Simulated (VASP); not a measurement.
# Fe (Fm-3m) in VASP: further runs

The runs below take Fe through single point, with PBE.

Program: VASP 6.6.1. These are calculated values, not measurements. Logs are shortened: lines on timing, memory, paths and dates and some standing lists are left out, and cuts for length are marked.

### Step 1. The cell of the first run

The structure is cubic, space group Fm-3m (No. 225). Conventional cell: a = 3.557 Å, b = 3.557 Å, c = 3.557 Å, α = 90.00°, β = 90.00°, γ = 90.00°. Fe (site symmetry m-3m) has 12 Fe at 2.52 Å within 3.3 Å.

This isn't the form of Fe at room conditions, which is bcc.

### Step 2. Single point, PBE

Input file INCAR:

```
ALGO = Normal
EDIFF = 1E-6
ENCUT = 520
GGA = PE
ISIF = 2
ISMEAR = 0
LASPH = True
LCHARG = False
LREAL = False
LWAVE = False
NBANDS = 15
NELM = 100
PREC = Accurate
SIGMA = 0.1
```

Input file KPOINTS:

```
k-points
0
Gamma
  6 12 12
```

Input file POSCAR:

```
Fe
1.0
    0.0000000000      3.5570000000      3.5570000000
    1.7785000000      0.0000000000      1.7785000000
    1.7785000000      1.7785000000      0.0000000000
Fe
2
Direct
    0.0000000000      0.0000000000      0.0000000000
    0.5000000000      0.0000000000      0.0000000000
```

Potentials or basis: VASP PAW PBE potentials, release 64 (Fe).

Command:

```console
> cat potpaw_PBE.64/Fe/POTCAR > POTCAR
> mpirun -np 1 vasp_std > vasp.out
```

OUTCAR:

```text
EDIFF = 1E-6
   ENCUT = 520
   GGA = PE
   ISIF = 2
   ISMEAR = 0
   LASPH = True
   LREAL = False
   NELM = 100
   PREC = Accurate

 ion  position               nearest neighbor table
   1  0.000  0.000  0.000-   2 2.52   2 2.52   2 2.52   2 2.52   2 2.52   2 2.52
   2  0.500  0.000  0.000-   1 2.52   1 2.52   1 2.52   1 2.52   1 2.52   1 2.52

  LATTYP: Found a trigonal (rhomboedric) cell.
 ALAT       =     4.3564175075
 COS(alpha) =     0.8333333333

  Lattice vectors:

 A1 = (   1.7785000000,  -1.7785000000,  -3.5570000000)
 A2 = (   3.5570000000,  -1.7785000000,  -1.7785000000)
 A3 = (   1.7785000000,  -3.5570000000,  -1.7785000000)

Analysis of symmetry for initial positions (statically):
=====================================================================
 Subroutine PRICEL returns following result:

  LATTYP: Found a face centered cubic cell.
 ALAT       =     3.5570000000

  Lattice vectors:

 A1 = (   0.0000000000,   1.7785000000,   1.7785000000)
 A2 = (   1.7785000000,   0.0000000000,   1.7785000000)
 A3 = (   1.7785000000,   1.7785000000,   0.0000000000)

   2 primitive cells build up your supercell.

 Routine SETGRP: Setting up the symmetry group for a
 trigonal (rhombohedral) supercell.

 Subroutine GETGRP returns: Found 12 space group operations
 (whereof 12 operations were pure point group operations)
 out of a pool of 12 trial point group operations.

The static configuration has the point symmetry D_3d.

Analysis of symmetry for dynamics (positions and initial velocities):
=====================================================================
 Subroutine PRICEL returns following result:

  LATTYP: Found a face centered cubic cell.
 ALAT       =     3.5570000000

  Lattice vectors:

 A1 = (   0.0000000000,   1.7785000000,   1.7785000000)
 A2 = (   1.7785000000,   0.0000000000,   1.7785000000)
 A3 = (   1.7785000000,   1.7785000000,   0.0000000000)

   2 primitive cells build up your supercell.

 Routine SETGRP: Setting up the symmetry group for a
 trigonal (rhombohedral) supercell.

 Subroutine GETGRP returns: Found 12 space group operations
 (whereof 12 operations were pure point group operations)
 out of a pool of 12 trial point group operations.

The dynamic configuration has the point symmetry D_3d.

 Subroutine INISYM returns: Found 12 space group operations
 (whereof 12 operations are pure point group operations),
 and found     2 'primitive' translations

----------------------------------------------------------------------------------------

                                     Primitive cell

  volume of cell :      11.2510

  direct lattice vectors                    reciprocal lattice vectors
     0.000000000  1.778500000  1.778500000    -0.281135789  0.281135789  0.281135789
     1.778500000  0.000000000  1.778500000     0.281135789 -0.281135789  0.281135789
     1.778500000  1.778500000  0.000000000     0.281135789  0.281135789 -0.281135789

  length of vectors
     2.515178821  2.515178821  2.515178821     0.486941470  0.486941470  0.486941470

  position of ions in fractional coordinates (direct lattice)
     0.000000000  0.000000000  0.000000000

  ion indices of the primitive-cell ions
   primitive index   ion index
                 1           1

----------------------------------------------------------------------------------------

 KPOINTS: k-points

Automatic generation of k-mesh.
 Grid dimensions read from file:
 generate k-points for:    6   12   12

 Generating k-lattice:

  Cartesian coordinates                     Fractional coordinates (reciprocal lattice)
    -0.023427982  0.023427982  0.023427982     0.166666667  0.000000000  0.000000000
     0.023427982 -0.023427982  0.023427982     0.000000000  0.083333333  0.000000000
     0.023427982  0.023427982 -0.023427982     0.000000000  0.000000000  0.083333333

  Length of vectors
     0.040578456  0.040578456  0.040578456

  Shift w.r.t. Gamma in fractional coordinates (k-lattice)
     0.000000000  0.000000000  0.000000000

 -----------------------------------------------------------------------------
|                                                                             |
|           W    W    AA    RRRRR   N    N  II  N    N   GGGG   !!!           |
|           W    W   A  A   R    R  NN   N  II  NN   N  G    G  !!!           |
|           W    W  A    A  R    R  N N  N  II  N N  N  G       !!!           |
|           W WW W  AAAAAA  RRRRR   N  N N  II  N  N N  G  GGG   !            |
|           WW  WW  A    A  R   R   N   NN  II  N   NN  G    G                |
|           W    W  A    A  R    R  N    N  II  N    N   GGGG   !!!           |
|                                                                             |
|     Your reciprocal lattice and k-lattice belong to different lattice       |
|     classes:                                                                |
|                                                                             |
|        The reciprocal lattice is rhombohedral (trigonal),                   |
|        whereas your k-lattice is body-centered cubic.                       |
|                                                                             |
|     Results are often still useful ...                                      |
|                                                                             |
 -----------------------------------------------------------------------------

 Subroutine IBZKPT returns following result:
 ===========================================

 Found     98 irreducible k-points:

 Following reciprocal coordinates:
            Coordinates               Weight
  0.000000  0.000000  0.000000      1.000000
  0.166667  0.000000  0.000000      2.000000
  0.333333  0.000000  0.000000      2.000000
  0.500000  0.000000  0.000000      1.000000
  0.000000  0.083333  0.000000      6.000000
  0.166667  0.083333  0.000000      6.000000
[... 16 lines left out ...]
  0.000000  0.333333  0.000000      6.000000
  0.166667  0.333333  0.000000      6.000000
 [... further k-points ...]
   k-points           NKPTS =     98   k-points in BZ     NKDIM =     98   number of bands    NBANDS=     15
   number of dos      NEDOS =    301   number of ions     NIONS =      2
   total plane-waves  NPLWV =  16000
   dimension x,y,z NGX =    40 NGY =   20 NGZ =   20
   dimension x,y,z NGXF=    80 NGYF=   40 NGZF=   40
   ions per type =               2
   NGX,Y,Z   is equivalent  to a cutoff of  13.22, 13.22, 13.22 a.u.
   NGXF,Y,Z  is equivalent  to a cutoff of  26.44, 26.44, 26.44 a.u.
 SYSTEM =  unknown system
   PREC   = accura    normal or accurate (medium, high low for compatibility)
   ISTART =      0    job   : 0-new  1-cont  2-samecut
   ICHARG =      2    charge: 1-file 2-atom 10-const
   ISPIN  =      1    spin polarized calculation?
   LNONCOLLINEAR =      F non collinear calculations
   LSORBIT =      F    spin-orbit coupling
   LASPH  =      T    aspherical Exc in radial PAW
   ENCUT  =  520.0 eV  38.22 Ry    6.18 a.u.   9.35  4.68  4.68*2*pi/ulx,y,z
   NELM   =    100;   NELMIN=  2; NELMDL= -5     # of ELM steps
   EDIFF  = 0.1E-05   stopping-criterion for ELM
   LREAL  =      F    real-space projection
   EDIFFG = 0.1E-04   stopping-criterion for IOM
   NSW    =      0    number of steps for IOM
   IBRION =     -1    ionic relax: 0-MD 1-quasi-New 2-CG
   NFREE  =      0    steps in history (QN), initial steepest desc. (CG)
   ISIF   =      2    stress and relaxation
   ISYM   =      2    0-nonsym 1-usesym 2-fastsym
   POTIM  = 0.5000    time-step for ionic-motion
   TEBEG  =    0.0;   TEEND  =   0.0 temperature during run
   PSTRESS=    0.0 pullay stress
   NELECT =      16.0000    total number of electrons
   NUPDOWN=      -1.0000    fix difference up-down
   EMIN   =  10.00;   EMAX   =-10.00  energy-range for DOS
   EFERMI =   0.00;   METHOD = LEGACY
   ISMEAR =     0;   SIGMA  =   0.10  broadening in eV -4-tet -1-fermi 0-gaus
   EFERMI_NEDOS =   21; number of points for ismear=-14 and -15
   IALGO  =     38    algorithm
   IMIX   =      4    mixing-type and parameters
     AMIX     =   0.40;   BMIX     =  1.00
     AMIX_MAG =   1.60;   BMIX_MAG =  1.00
  volume/ion in A,a.u.               =      11.25        75.93
  Fermi-wavevector in a.u.,A,eV,Ry     =   1.461193  2.761255 29.049600  2.135085
  Thomas-Fermi vector in A             =   2.577554
   LORBIT       =      0    0 simple, 1 ext, 2 COOP (PROOUT), +10 PAW based schemes
   GGA     = PE    functional components
   LHFCALC =     F    Hartree Fock is set to
   AEXX    =    0.0000 exact exchange contribution
   IVDW    =     0    specifies the selected vdW correction
   LEPSILON=     F    determine dielectric tensor
   LRPA    =     F    only Hartree local field effects (RPA)
 non-spin polarized calculation
 Gauss-broadening in eV      SIGMA  =   0.10
  energy-cutoff  :      520.00
  volume of cell :       22.50
 maximum number of plane-waves:       617
 NGX is ok and might be reduce to    40
   NGX = 19   NGY =  9   NGZ =  9

 number of electron      15.9999989 magnetization

 Free energy of the ion-electron system (eV)
  ---------------------------------------------------
  ext. energy  EPLUGINS =         0.00000000
  ---------------------------------------------------
  free energy    TOTEN  =       -16.02326739 eV

  energy without entropy =      -16.01110981  energy(sigma->0) =      -16.01718860

 E-fermi :   5.7855     XC(G=0): -13.2222

 val. band max:        5.7693573755   @ k =   0.1667   0.0833   0.0000
 cond. band min:       5.8002209556   @ k =   0.1667   0.3333   0.0000
 fundamental gap:      0.0308635802
 Fermi energy:         5.7855300443

 k-point     1 :       0.0000    0.0000    0.0000
  band No.  band energies     occupation
      1      -2.5091      2.00000
      2       1.4576      2.00000
      3       4.2881      2.00000
      4       4.2881      2.00000
      5       4.3650      2.00000
      6       4.3650      2.00000
      7       4.3650      2.00000
      8       5.7115      1.70516
      9       5.7115      1.70516
     10       6.0023      0.00217
     11       6.6388      0.00000
     12       6.6388      0.00000
     13      13.2233      0.00000
     14      26.9350      0.00000
     15      28.3128      0.00000

 k-point     2 :       0.1667    0.0000    0.0000
  band No.  band energies     occupation
      1      -2.2359      2.00000
      2       1.3491      2.00000
      3       4.2718      2.00000
      4       4.3412      2.00000
      5       4.3412      2.00000
      6       4.4379      2.00000
      7       4.4379      2.00000
      8       5.2381      2.00000
      9       5.6788      1.86863
     10       5.6788      1.86863
     11       6.5100      0.00000
     12       6.5100      0.00000
     13      14.5509      0.00000
     14      27.1680      0.00000
     15      27.7822      0.00000

 k-point     3 :       0.3333    0.0000    0.0000
  band No.  band energies     occupation
      1      -1.4530      2.00000
      2       0.8039      2.00000
      3       4.0536      2.00000
      4       4.1943      2.00000
      5       4.4756      2.00000
      6       4.4756      2.00000
      7       4.5825      2.00000
      8       4.5825      2.00000
      9       5.6553      1.93447
     10       5.6553      1.93447
     11       6.1839      0.00000
     12       6.1839      0.00000
     13      17.4858      0.00000
     14      24.8595      0.00000
     15      27.8020      0.00000
[... 343 lines left out ...]
 k-point    23 :       0.0000    0.3333    0.0000
  band No.  band energies     occupation
      1       0.8039      2.00000
      2       1.9189      2.00000
      3       2.5251      2.00000
      4       4.1943      2.00000
      5       4.4756      2.00000
      6       4.4756      2.00000
      7       5.1136      2.00000
      8       5.9877      0.00425
      9       6.1839      0.00000
     10       6.1839      0.00000
     11       6.7498      0.00000
     12       9.4659      0.00000
     13      17.3174      0.00000
     14      17.4858      0.00000
     15      18.8792      0.00000

 k-point    24 :       0.1667    0.3333    0.0000
  band No.  band energies     occupation
      1       0.6707      2.00000
      2       2.2961      2.00000
      3       2.7114      2.00000
      4       3.8003      2.00000
      5       4.4360      2.00000
      6       4.6149      2.00000
      7       4.6589      2.00000
      8       5.8002      0.83542
      9       6.0785      0.00003
     10       6.2770      0.00000
     11       6.5914      0.00000
     12      11.8715      0.00000
     13      14.4165      0.00000
     14      17.7719      0.00000
     15      18.7757      0.00000

 [... further k-points ...]

------------------------ aborting loop because EDIFF is reached ----------------------------------------

  FORCE on cell =-STRESS in cart. coord.  units (eV):
  Direction    XX          YY          ZZ          XY          YZ          ZX
  --------------------------------------------------------------------------------------
  -------------------------------------------------------------------------------------
  Total       -3.0623071     -3.0623071     -3.0623071     -0.0000028      0.0000028     -0.0000028
  in kB     -218.0407791   -218.0407791   -218.0407791     -0.0002023      0.0002023     -0.0002023
  external PRESSURE =    -218.0407791 kB  Pullay stress =       0.0000000 kB

 VOLUME and BASIS-vectors are now :
 -----------------------------------------------------------------------------
  energy-cutoff  :      520.00
  volume of cell :       22.50
      direct lattice vectors                 reciprocal lattice vectors
     0.000000000  3.557000000  3.557000000    -0.140567894  0.140567894  0.140567894
     1.778500000  0.000000000  1.778500000     0.281135789 -0.281135789  0.281135789
     1.778500000  1.778500000  0.000000000     0.281135789  0.281135789 -0.281135789

 POSITION                                       TOTAL-FORCE (eV/Angst)
 -----------------------------------------------------------------------------------
      0.00000      0.00000      0.00000         0.000000      0.000000      0.000000
      0.00000      1.77850      1.77850        -0.000000     -0.000000     -0.000000
 -----------------------------------------------------------------------------------
    total drift:                               -0.000000     -0.000000     -0.000000

  FREE ENERGIE OF THE ION-ELECTRON SYSTEM (eV)
  ---------------------------------------------------
  free  energy   TOTEN  =       -16.0232673906 eV

  energy  without entropy=      -16.0111098053  energy(sigma->0) =      -16.01718860
```

It took 40 s on 1 thread of Intel Xeon 8259CL, shared host; peak memory 0.16 GiB.

Results:

- Free energy: -16.0233 eV
- Pressure: -21.8 GPa
- Band gap on the k mesh: zero (bands 8 and 9 overlap by 1.47 eV)

Levels at points of the mesh, in eV from the Fermi level:
| k point | band 4 | band 5 | band 6 | band 7 | band 8 | band 9 | band 10 | band 11 | band 12 | band 13 |
| --- | --- | --- | --- | --- | --- | --- | --- | --- | --- | --- |
| (0.00, 0.00, 0.00) | -1.50 | -1.42 | -1.42 | -1.42 | -0.07 | -0.07 | 0.22 | 0.85 | 0.85 | 7.44 |
| (0.50, 0.00, 0.00) | -1.89 | -1.18 | -1.18 | -1.18 | -1.18 | 0.04 | 0.04 | 0.04 | 0.04 | 15.28 |
| (0.00, 0.50, 0.00) | -1.50 | -1.50 | 0.22 | 0.82 | 0.85 | 0.85 | 1.09 | 1.09 | 3.03 | 7.44 |
| (0.50, 0.50, 0.00) | -2.83 | -1.45 | -1.45 | -0.42 | -0.42 | 0.92 | 0.92 | 3.54 | 3.54 | 9.65 |

Caveat: the cell stands under tension; the run has no spin polarisation. Spin polarisation is off, so any magnetic state and its effect on volume and gap are missing.

### Step 3. Single point, PBE, collinear spin, zero start

Input file INCAR:

```
  PREC = Accurate
  ENCUT = 520
  EDIFF = 1E-6
  ISMEAR = 0
  SIGMA = 0.1
  LREAL = F
  LASPH = T
  NELM = 150
  ALGO = Normal
  ISIF = 2
  LWAVE = F
  LCHARG = F
  ISPIN = 2
  MAGMOM = 0 0
  LORBIT = 11
  LMAXMIX = 4
  GGA = PE
  NBANDS = 19
```

Input file KPOINTS:

```
Automatic mesh
0
Gamma
  6 12 12
```

POSCAR is that of step 2.

Potentials or basis: VASP PAW PBE potentials, release 64 (Fe).

Command:

```console
> cat potpaw_PBE.64/Fe/POTCAR > POTCAR
> mpirun -np 1 vasp_std > vasp.out
```

Wall time 2 min (1 thread of Intel Xeon 8259CL, shared host); peak memory 0.2 GiB.

It converged, with:

```
Free energy                                           : -16.0233 eV
Pressure                                              : -21.7 GPa
Band gap on the k mesh                                : zero (filled and empty bands overlap)
Net moment                                            : 0.00 μB per cell
Valence electrons inside the program's atomic spheres : Fe 7.28
```

Levels at points of the mesh, in eV from the Fermi level:
Spin up:
```
           k point  band 4  band 5  band 6  band 7  band 8  band 9  band 10  band 11  band 12  band 13
(0.00, 0.00, 0.00)   -1.50   -1.42   -1.42   -1.42   -0.07   -0.07     0.22     0.85     0.85     7.44
(0.50, 0.00, 0.00)   -1.89   -1.18   -1.18   -1.18   -1.18    0.04     0.04     0.04     0.04    15.28
(0.00, 0.50, 0.00)   -1.50   -1.50    0.22    0.82    0.85    0.85     1.09     1.09     3.03     7.44
(0.50, 0.50, 0.00)   -2.83   -1.45   -1.45   -0.42   -0.42    0.92     0.92     3.54     3.54     9.65
```
Spin down:
```
           k point  band 6  band 7  band 8  band 9  band 10  band 11
(0.00, 0.00, 0.00)   -1.42   -1.42   -0.07   -0.07     0.22     0.85
(0.50, 0.00, 0.00)   -1.18   -1.18   -1.18    0.04     0.04     0.04
(0.00, 0.50, 0.00)    0.22    0.82    0.85    0.85     1.09     1.09
(0.50, 0.50, 0.00)   -1.45   -0.42   -0.42    0.92     0.92     3.54
```

Caveat: the cell stands under tension.

### Step 4. Single point, PBE, collinear spin, ferromagnetic start

Input file INCAR:

```
PREC = Accurate
ENCUT = 520
EDIFF = 1E-7
ISMEAR = 0
SIGMA = 0.1
LREAL = F
LASPH = T
NELM = 150
ALGO = Normal
ISIF = 2
LWAVE = F
LCHARG = F
ISPIN = 2
MAGMOM = 4 4
LORBIT = 11
LMAXMIX = 4
GGA = PE
NBANDS = 19
```

KPOINTS is that of step 3.

POSCAR is that of step 3.

Command:

```console
> cat potpaw_PBE.64/Fe/POTCAR > POTCAR
> mpirun -np 1 vasp_std > vasp.out
```

It took 3 min on 1 thread of Intel Xeon 8259CL, shared host; peak memory 0.2 GiB.

The run converged. Its results:

```
Free energy                                           : -16.1285 eV
Pressure                                              : 7.8 GPa
Net moment                                            : 4.62 μB per cell
Site moments                                          : Fe +2.30 μB
Valence electrons inside the program's atomic spheres : Fe 7.29
```

Levels at points of the mesh, in eV from the Fermi level:
Spin up:
```csv
k point,band 7,band 8,band 9,band 10,band 11,band 12,band 13,band 14
"(0.00, 0.00, 0.00)",-2.32,-1.24,-1.24,-0.21,-0.21,-0.05,6.76,21.04
"(0.50, 0.00, 0.00)",-2.16,-2.16,-1.05,-1.05,-1.05,-1.05,14.83,14.83
"(0.00, 0.50, 0.00)",-0.21,-0.21,-0.05,0.11,0.11,2.73,6.76,10.05
"(0.50, 0.50, 0.00)",-1.48,-1.48,-0.13,-0.13,2.86,2.86,9.13,9.13
```
Spin down:
| k point | band 2 | band 3 | band 4 | band 5 | band 6 | band 7 | band 8 | band 9 | band 10 | band 11 |
| --- | --- | --- | --- | --- | --- | --- | --- | --- | --- | --- |
| (0.00, 0.00, 0.00) | -3.73 | -0.25 | -0.25 | -0.25 | -0.22 | -0.22 | 0.10 | 1.49 | 1.49 | 2.35 |
| (0.50, 0.00, 0.00) | -6.11 | -0.93 | -0.93 | 0.07 | 0.07 | 0.07 | 0.07 | 1.53 | 1.53 | 1.53 |
| (0.00, 0.50, 0.00) | -3.53 | -2.78 | -0.22 | -0.22 | 0.10 | 2.35 | 2.35 | 2.48 | 2.50 | 2.50 |
| (0.50, 0.50, 0.00) | -2.87 | -2.00 | -2.00 | -0.53 | -0.53 | 0.97 | 0.97 | 2.42 | 2.42 | 4.39 |

Caveat: the cell stands under pressure.

(Part 1 of 2 ends here.)
